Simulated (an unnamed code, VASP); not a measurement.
# One calculation of RbGa3Te2, two programs

Contents of INCAR:

```
PREC = Accurate ; ENCUT = 600
EDIFF = 1E-6 ; ISMEAR = 0
SIGMA = 0.1 ; LREAL = False
LASPH = True ; NELM = 100
ALGO = Fast ; ISIF = 3
LWAVE = False ; LCHARG = False
GGA = PE ; IBRION = 2
NSW = 90 ; EDIFFG = -0.04
```

The input KPOINTS:

```
regular mesh
0
Gamma
  4 4 4
```

File POSCAR:

```
RbGa3Te2
1.0
    4.9966661600      0.0000000000      0.0000000000
    0.0000000000      4.9966661600      0.0000000000
    0.0000000000      0.0000000000      7.1889657700
Rb Ga Te
1 3 2
Direct
    0.0000000000      0.0000000000      0.5000000000
    0.0000000000      0.5000000000      0.0000000000
    0.5000000000      0.0000000000      0.0000000000
    0.5000000000      0.5000000000      0.0000000000
    0.5000000000      0.5000000000      0.7074301600
    0.5000000000      0.5000000000      0.2925698400
```

Input for the unnamed code:

```yaml
crystal:
  lattice:
    - [4.99666616, 0.0, 0.0]
    - [0.0, 4.99666616, 0.0]
    - [0.0, 0.0, 7.18896577]
  atoms:
    - { symbol: Rb, position: [0.0, 0.0, 0.5] }
    - { symbol: Ga, position: [0.0, 0.5, 0.0] }
    - { symbol: Ga, position: [0.5, 0.0, 0.0] }
    - { symbol: Ga, position: [0.5, 0.5, 0.0] }
    - { symbol: Te, position: [0.5, 0.5, 0.70743016] }
    - { symbol: Te, position: [0.5, 0.5, 0.29256984] }
basis:
  ecutwfc: 420
kpoints:
  mp_grid: { grid: [4, 4, 4] }
hamiltonian:
  xc: pbe
scf:
  occupations: { method: gaussian, width: 0.1 }
  lower_state_search: "off"
output:
  forces: true
  stress: true
  eigenvalues: true
relax:
  adjacent_minimum: "off"
  f_tol: 0.04
  max_steps: 70
  cell: { stress_tol: 0.4 }
```

Alike in both runs: task relaxation of cell and atoms; functional PBE; k mesh 4 × 4 × 4; occupations gaussian, width 0.1 eV; no spin polarisation.

```csv
,VASP,unnamed code
version,VASP 6.6.1,unnamed code
potentials or method,"VASP PAW PBE potentials, release 64 (Rb_sv, Ga_d, Te), cutoff 600 eV","scalar-relativistic, plane waves, PAW"
valence electrons in the cell,60,80
```

```csv
,VASP,unnamed code,unnamed code less VASP
"gap on the k mesh at the Fermi level, each at its own relaxed structure (eV)",none,none,-
relaxed volume (Å³/atom),36.73,36.67,-0.062
relaxed length of the cell vector where the two differ most in proportion (Å),8.562,8.551,-0.0110
```

A gap of «none» marks a metal or a gap that the smearing closes. VASP's potentials hold 60 valence electrons a cell and the unnamed code's 80, so a difference there can come from the potentials and not from the codes.

Spin-orbit coupling is off throughout. Noted on VASP's run: the volume moved by over 15 %.

How long it took:

|  | unnamed code | VASP |
| --- | --- | --- |
| wall time | 117 s | not given |
| run on | 1 thread | 1 core |
| processor | Intel Xeon 6975P-C (Granite Rapids) | Intel Xeon 6975P-C (Granite Rapids) |
| launch command | `dft run input.yaml --threads 1 --pin off --max-ram 2560MiB --backend cpu --events-out ev --progress --plain --runs-dir out` | `mpirun -np 1 vasp_std > vasp.out` |

Each run was timed once on a host shared with other jobs, which can slow it. The unnamed code's time covers its whole relaxation, of 9 steps. The unnamed code was a development build.
